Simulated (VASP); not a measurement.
Set up this calculation in VASP 6.6.1, as the native input.

```yaml
Task: electric field gradients
Functional: LDA
Potentials_or_basis: VASP PAW LDA potentials, release 64 (Ga_d)
Cutoff: 520 eV
k_mesh: 14 × 14 × 16
Occupations: fermi-dirac, width 0.05 eV
Spin: no spin polarisation
Dipole_correction: no
Further_INCAR_settings: ALGO = Normal; EDIFF = 1e-08; NBANDS = 12; ISYM = 0
```

The structure of Ga lies in POSCAR:

```
Ga
1.0
   -1.4040000000      1.4040000000      2.2512900000
    1.4040000000     -1.4040000000      2.2512900000
    1.4040000000      1.4040000000     -2.2512900000
Ga
1
Direct
    0.0000000000      0.0000000000      0.0000000000
```

This cell differs from its parent crystal: zz strain of +1 %.

These files were run (other wordings do the same):

INCAR

```
SYSTEM = Ga
PREC = Accurate
ENCUT = 520
EDIFF = 1E-8
ISMEAR = -1
SIGMA = 0.05
LREAL = .False.
LASPH = .True.
NELM = 60
ALGO = Normal
ISIF = 2
LWAVE = .False.
LCHARG = .False.
LEFG = .True.
ISYM = 0
NBANDS = 12
```

KPOINTS

```
Automatic mesh
0
Gamma
  14 14 16
  0 0 0
```

Potentials or basis: VASP PAW LDA potentials, release 64 (Ga_d).

Command:

```console
$ cat potpaw_LDA.64/Ga_d/POTCAR > POTCAR
$ mpirun -np 1 vasp_std > vasp.out
```

Results of the run:

The pressure is -2.1 GPa. The band gap on the k mesh is zero (an odd number of electrons rules out a gap without spin polarisation). The largest electric field gradient by atom is Ga +22.3 V/Å².

Caveat: the cell differs from its parent crystal (zz strain of +1 %); without QUAD_EFG the Cq values of the log hold for a quadrupole moment of 1 mb, not for the nuclei.

Wall time 2.2 min on 1 thread of Intel(R) Xeon(R) Platinum 8559C (Emerald Rapids), with other jobs on the host, peak memory 0.41 GiB.
